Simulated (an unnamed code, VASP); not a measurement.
# One calculation of Si2Ni, two programs

```
Si Ni
1.0
     0.00000    2.82724    2.82724
     2.82724    0.00000    2.82724
     2.82724    2.82724    0.00000
Si Ni
2 1
Direct
  0.25000 0.25000 0.25000
  0.75000 0.75000 0.75000
  0.00000 0.00000 0.00000
```

Alike in both runs: task single point; functional LDA; k mesh 14 × 14 × 14; occupations gaussian, width 0.15 eV; no spin polarisation.

```csv
,VASP,unnamed code
version,VASP 6.6.1,unnamed code
potentials or method,"VASP PAW LDA potentials, release 64 (Si, Ni), cutoff 520 eV","scalar-relativistic, plane waves, PAW"
valence electrons in the cell,18,26
```

|  | VASP | unnamed code | unnamed code less VASP |
| --- | --- | --- | --- |
| gap on the k mesh at the Fermi level (eV) | none | none | - |
| pressure (GPa) | -18.8 | -18.9 | -0.15 |

LDA's correlation is that of Perdew and Zunger in VASP and of Perdew and Wang (1992) in the unnamed code. A gap of «none» marks a metal or a gap that the smearing closes. VASP's potentials hold 18 valence electrons a cell and the unnamed code's 26, so a difference there can come from the potentials and not from the codes.

Run times:

|  | VASP | unnamed code |
| --- | --- | --- |
| wall time | not given | 7.5 s |
| run on | 1 core | 2 threads |
| processor | AMD EPYC 7R13 | Arm Neoverse N1 |
| launch command | `mpirun -np 1 vasp_std > vasp.out` | `dft run input.yaml --threads 2 --pin off --max-ram 4096MiB --backend cpu --events-out ev --progress --plain --runs-dir out` |

Each run was timed once on a shared host, so it is rough. A time includes anything else that the run computed. The unnamed code was a development build.
